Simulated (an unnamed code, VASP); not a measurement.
One calculation of PbSe, two programs

Contents of POSCAR:

```
PbSe
1.0
    0.0000000000      3.0889948006      3.0889948006
    3.0889948006      0.0000000000      3.0889948006
    3.0889948006      3.0889948006      0.0000000000
Pb Se
1 1
Direct
    0.5000000000      0.5000000000      0.5000000000
    0.0323729907      0.0323729907     -0.0323729907
```

Contents of INCAR.step1:

```
SYSTEM = PbSe
PREC = Accurate
ENCUT = 520
ISMEAR = 0
SIGMA = 0.05
LREAL = .FALSE.
LASPH = .TRUE.
NELM = 60
NBANDS = 17
GGA = PE
ALGO = Normal
EDIFF = 1E-4
LWAVE = .TRUE.
LCHARG = .FALSE.
```

Contents of INCAR.step2:

```
SYSTEM = PbSe
PREC = Accurate
ENCUT = 520
EDIFF = 1E-6
ISMEAR = 0
SIGMA = 0.05
LREAL = .FALSE.
LASPH = .TRUE.
NELM = 60
ALGO = Normal
ISIF = 2
LWAVE = .FALSE.
LCHARG = .FALSE.
METAGGA = R2SCAN
LMIXTAU = .TRUE.
NBANDS = 17
ISTART = 1
```

The input KPOINTS:

```
regular mesh
0
G
  10 10 10
  0 0 0
```

Input for the unnamed code:

```yaml
crystal:
  lattice:
    - [0.0, 3.0889948006, 3.0889948006]
    - [3.0889948006, 0.0, 3.0889948006]
    - [3.0889948006, 3.0889948006, 0.0]
  atoms:
    - { symbol: Pb, position: [0.5, 0.5, 0.5] }
    - { symbol: Se, position: [0.0323729907, 0.0323729907, -0.0323729907] }
basis:
  ecutwfc: 500
  ecutrho_ratio: 4
kpoints:
  mp_grid: { grid: [10, 10, 10] }
hamiltonian:
  xc: r2scan
scf:
  occupations: { method: gaussian, width: 0.05 }
output:
  forces: true
  stress: true
  eigenvalues: true
  write_density: true
  write_potential: true
  elf: true
  volumetric_format: npy
```

Alike in both runs: task single point; functional r2SCAN; k mesh 10 × 10 × 10; occupations gaussian, width 0.05 eV; no spin polarisation.

|  | VASP | unnamed code |
| --- | --- | --- |
| version | VASP 6.6.1 | unnamed code |
| potentials or method | VASP PAW PBE potentials, release 64 (Pb_d, Se) | scalar-relativistic, plane waves, PAW |
| plane-wave cutoff (eV) | 520 | 500 |
| valence electrons in the cell | 20 | 30 |

|  | VASP | unnamed code | unnamed code less VASP |
| --- | --- | --- | --- |
| gap on the k mesh at the Fermi level (eV) | 0.91 | 0.91 | -0.006 |
| least direct gap on the mesh (eV) | 0.91 | 0.91 | -0.006 |
| pressure (GPa) | 0.6 | 0.6 | 0.00 |
| traceless stress, the component that is largest in VASP (GPa) | 0.96 | 0.94 | -0.014 |
| rms of the force components (eV/Å) | 0.085 | 0.081 | -0.0040 |

VASP's potentials were made for PBE, not for r2SCAN. Atom by atom the forces differ by 0.004 eV/Å (rms over components). With one functional, cell and mesh, what is left measures potentials, basis and numerics. VASP's potentials hold 20 valence electrons a cell and the unnamed code's 30, so a difference there can come from the potentials and not from the codes.

Neither program's run includes spin-orbit coupling.

Cost of the runs:

|  | unnamed code | VASP |
| --- | --- | --- |
| wall time | 8.1 s | not given |
| run on | 4 threads | 1 core |
| processor | Arm Neoverse V2 | Intel Xeon 6975P-C (Granite Rapids) |
| launch command | `dft run input.yaml --threads 4 --pin off --max-ram 7168MiB --backend cpu --events-out ev --progress --plain --runs-dir out` | `mpirun -np 1 vasp_std > vasp.out` |

Each time is that of a single run on a shared host, so it is rough. A run may also have computed things that aren't shown. The unnamed code was a development build.
